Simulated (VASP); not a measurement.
# YCuCl4 (P1) in VASP: single point with PBEsol

Aim: the single point of YCuCl4 with PBEsol.

Program: VASP 6.6.1. These are calculated values, not measurements. Logs are shortened: lines on timing, memory, paths and dates and some standing lists are left out, and cuts for length are marked.

### Step 1. The cell of the first run

The typed cell holds 6 atoms: a = 6.502 Å, b = 6.602 Å, c = 5.343 Å, α = 114.05°, β = 112.48°, γ = 111.41°.

### Step 2. Single point, PBEsol

INCAR reads:

```
SYSTEM = YCuCl4
PREC = Accurate ; ENCUT = 600
EDIFF = 1E-6 ; ISMEAR = -1
SIGMA = 0.05 ; LREAL = .False.
LASPH = .True. ; NELM = 120
ALGO = Normal ; ISIF = 2
LWAVE = .False. ; LCHARG = .True.
GGA = PS ; LELF = .True.
LVHAR = .True. ; NBANDS = 34
GGA_COMPAT = .False.
```

KPOINTS reads:

```
regular mesh
0
Gamma
  4 4 4
  0 0 0
```

POSCAR reads:

```
YCuCl4
1.0
   -3.7987284071      3.8052468999      3.6562058485
    3.8143063253     -3.8911540108      3.7276239997
    2.6730086000      2.7512206839     -3.7193896857
Y Cu Cl
1 1 4
Direct
   -0.1287847013     -0.1395772242     -0.0372789085
    0.3087037969      0.8829436776      0.5297930838
    0.1152474835      0.6254825183     -0.0182410236
   -0.0772206690      0.8809778106      0.5037659724
    0.6701263998      1.1331445670      1.0610364695
    0.3766740043      0.3648374948      0.4824078617
```

Potentials or basis: VASP PAW PBE potentials, release 64 (Y_sv, Cu, Cl).

The run is started by

```sh
> cat potpaw_PBE.64/Y_sv/POTCAR potpaw_PBE.64/Cu/POTCAR potpaw_PBE.64/Cl/POTCAR > POTCAR
> mpirun -np 1 vasp_std > vasp.out
```

OUTCAR:

```text
SYSTEM = YCuCl4
   PREC = Accurate
   ENCUT = 600
   EDIFF = 1E-6
   ISMEAR = -1
   LREAL = .False.
   LASPH = .True.
   NELM = 120
   ISIF = 2
   GGA = PS

 ion  position               nearest neighbor table
   1  0.871  0.860  0.963-   5 2.59   3 2.60   6 2.61   4 2.65   6 2.66   4 2.72   2 3.17
   2  0.309  0.883  0.530-   5 2.13   3 2.15   4 2.45   1 3.17
   3  0.115  0.625  0.982-   2 2.15   1 2.60
   4  0.923  0.881  0.504-   2 2.45   1 2.65   1 2.72
   5  0.670  0.133  0.061-   2 2.13   1 2.59
   6  0.377  0.365  0.482-   1 2.61   1 2.66

  LATTYP: Found a triclinic cell.
 ALAT       =     9.8332306932
 B/A-ratio  =     0.6612434967
 C/A-ratio  =     0.7750845784
 COS(alpha) =     0.0008697044
 COS(beta)  =     0.3828632808
 COS(gamma) =     0.8696809308

  Lattice vectors:

 A1 = (   1.1101418889,  -6.4705604729,  -7.3206460110)
 A2 = (   3.7987284071,  -3.8052468999,  -3.6562058485)
 A3 = (  -5.3615951182,  -5.4165342569,   0.0549495232)

Analysis of symmetry for initial positions (statically):
=====================================================================
 Subroutine PRICEL returns:
 Original cell was already a primitive cell.

 Routine SETGRP: Setting up the symmetry group for a
 triclinic supercell.

 Subroutine GETGRP returns: Found  1 space group operations
 (whereof  1 operations were pure point group operations)
 out of a pool of  2 trial point group operations.

The static configuration has the point symmetry C_1 .

Analysis of symmetry for dynamics (positions and initial velocities):
=====================================================================
 Subroutine PRICEL returns:
 Original cell was already a primitive cell.

 Routine SETGRP: Setting up the symmetry group for a
 triclinic supercell.

 Subroutine GETGRP returns: Found  1 space group operations
 (whereof  1 operations were pure point group operations)
 out of a pool of  2 trial point group operations.

The dynamic configuration has the point symmetry C_1 .

 Subroutine INISYM returns: Found  1 space group operations
 (whereof  1 operations are pure point group operations),
 and found     1 'primitive' translations

----------------------------------------------------------------------------------------

                                     Primitive cell

  volume of cell :     152.2767
[... 97 lines left out ...]
   EDIFF  = 0.1E-05   stopping-criterion for ELM
   LREAL  =      F    real-space projection
   EDIFFG = 0.1E-04   stopping-criterion for IOM
   NSW    =      0    number of steps for IOM
   IBRION =     -1    ionic relax: 0-MD 1-quasi-New 2-CG
   NFREE  =      0    steps in history (QN), initial steepest desc. (CG)
   ISIF   =      2    stress and relaxation
   ISYM   =      2    0-nonsym 1-usesym 2-fastsym
   POTIM  = 0.5000    time-step for ionic-motion
   TEBEG  =    0.0;   TEEND  =   0.0 temperature during run
   PSTRESS=    0.0 pullay stress
   NELECT =      50.0000    total number of electrons
   NUPDOWN=      -1.0000    fix difference up-down
   EMIN   =  10.00;   EMAX   =-10.00  energy-range for DOS
   EFERMI =   0.00;   METHOD = LEGACY
   ISMEAR =    -1;   SIGMA  =   0.05  broadening in eV -4-tet -1-fermi 0-gaus
   EFERMI_NEDOS =   21; number of points for ismear=-14 and -15
   IALGO  =     38    algorithm
   IMIX   =      4    mixing-type and parameters
     AMIX     =   0.40;   BMIX     =  1.00
     AMIX_MAG =   1.60;   BMIX_MAG =  1.00
  volume/ion in A,a.u.               =      25.38       171.27
  Fermi-wavevector in a.u.,A,eV,Ry     =   1.129415  2.134285 17.355304  1.275579
  Thomas-Fermi vector in A             =   2.266109
   LORBIT       =      0    0 simple, 1 ext, 2 COOP (PROOUT), +10 PAW based schemes
   GGA     = PS    functional components
   LHFCALC =     F    Hartree Fock is set to
   AEXX    =    0.0000 exact exchange contribution
   IVDW    =     0    specifies the selected vdW correction
   LEPSILON=     F    determine dielectric tensor
   LRPA    =     F    only Hartree local field effects (RPA)
 non-spin polarized calculation
  energy-cutoff  :      600.00
  volume of cell :      152.28
 maximum number of plane-waves:      5099
 NGX is ok and might be reduce to    54
   NGX = 25   NGY = 27   NGZ = 21

 number of electron      49.9999998 magnetization

 Free energy of the ion-electron system (eV)
  ---------------------------------------------------
  ext. energy  EPLUGINS =         0.00000000
  ---------------------------------------------------
  free energy    TOTEN  =       -28.62735740 eV

  energy without entropy =      -28.62735740  energy(sigma->0) =      -28.62735740

 E-fermi :   2.7321     XC(G=0):  -8.7563

 val. band max:        1.6709309625   @ k =   0.5000   0.5000   0.2500
 cond. band min:       3.7448169425   @ k =   0.0000   0.0000   0.0000
 fundamental gap:      2.0738859800
 Fermi energy:         2.7321304212

 k-point     1 :       0.0000    0.0000    0.0000
  band No.  band energies     occupation
      1     -40.9432      2.00000
      2     -21.0333      2.00000
      3     -21.0207      2.00000
      4     -20.9808      2.00000
      5     -13.8081      2.00000
      6     -13.3419      2.00000
[... 877 lines left out ...]
     33       8.0838      0.00000
     34       9.0576      0.00000

 [... further k-points ...]

------------------------ aborting loop because EDIFF is reached ----------------------------------------

  FORCE on cell =-STRESS in cart. coord.  units (eV):
  Direction    XX          YY          ZZ          XY          YZ          ZX
  --------------------------------------------------------------------------------------
  -------------------------------------------------------------------------------------
  Total        0.0370001      0.0427038      0.0010698      0.0252412      0.0146159     -0.0154239
  in kB        0.3892959      0.4493070      0.0112564      0.2655747      0.1537812     -0.1622826
  external PRESSURE =       0.2832864 kB  Pullay stress =       0.0000000 kB

 VOLUME and BASIS-vectors are now :
 -----------------------------------------------------------------------------
  energy-cutoff  :      600.00
  volume of cell :      152.28
      direct lattice vectors                 reciprocal lattice vectors
    -3.798728407  3.805246900  3.656205848     0.027694329  0.158598512  0.137217859
     3.814306325 -3.891154011  3.727624000     0.159001480  0.028605038  0.135428427
     2.673008600  2.751220684 -3.719389686     0.186577358  0.184572656  0.001753781

 POSITION                                       TOTAL-FORCE (eV/Angst)
 -----------------------------------------------------------------------------------
      2.54577      2.61581      2.81194        -0.003556     -0.001430     -0.000963
      3.61128     -0.80340      2.44946        -0.001870      0.002229      0.001316
      4.57224      0.70573     -0.89861        -0.015031     -0.013747      0.004135
      1.20150      1.46935      4.78412         0.010139     -0.008751     -0.010490
     -1.87462      2.19984      2.71941         0.008592      0.018634      0.001707
      1.25020      1.34091      0.94291         0.001726      0.003064      0.004294
 -----------------------------------------------------------------------------------
    total drift:                                0.000010     -0.000046      0.000004

  FREE ENERGIE OF THE ION-ELECTRON SYSTEM (eV)
  ---------------------------------------------------
  free  energy   TOTEN  =       -28.6273574029 eV

  energy  without entropy=      -28.6273574025  energy(sigma->0) =      -28.62735740
```

stdout:

```text
POSCAR found type information on POSCAR Y CuCl
 POSCAR found :  3 types and       6 ions
 scaLAPACK will be used
 -----------------------------------------------------------------------------
|                                                                             |
|                                                                             |
|     You enforced a specific xc type in the INCAR file but a different       |
|     I HOPE YOU KNOW WHAT YOU ARE DOING!                                     |
|                                                                             |
 -----------------------------------------------------------------------------

 LDA part: xc-table for (Slater+PW92), standard interpolation
 POSCAR, INCAR and KPOINTS ok, starting setup
 FFT: planning ... GRIDC
 FFT: planning ... GRID_SOFT
 FFT: planning ... GRID
 WAVECAR not read
 entering main loop
```

Run time: 7.1 min. Hardware: 1 thread of Oxide Virtual Turin-like, shared host; peak memory 0.5 GiB.

What came out:

```
Free energy            : -28.6274 eV
Pressure               : 0.0 GPa
Largest force          : 0.021 eV/Å
Band gap on the k mesh : 2.07 eV (least direct gap 2.18 eV)
```

Forces in eV/Å, atoms in the order of the input:
```
Y   -0.004 -0.001 -0.001
Cu  -0.002  0.002  0.001
Cl  -0.015 -0.014  0.004
Cl   0.010 -0.009 -0.010
Cl   0.009  0.019  0.002
Cl   0.002  0.003  0.004
```

Caveat: the PAW data sets were made with another functional, which shifts forces and pressure a little.
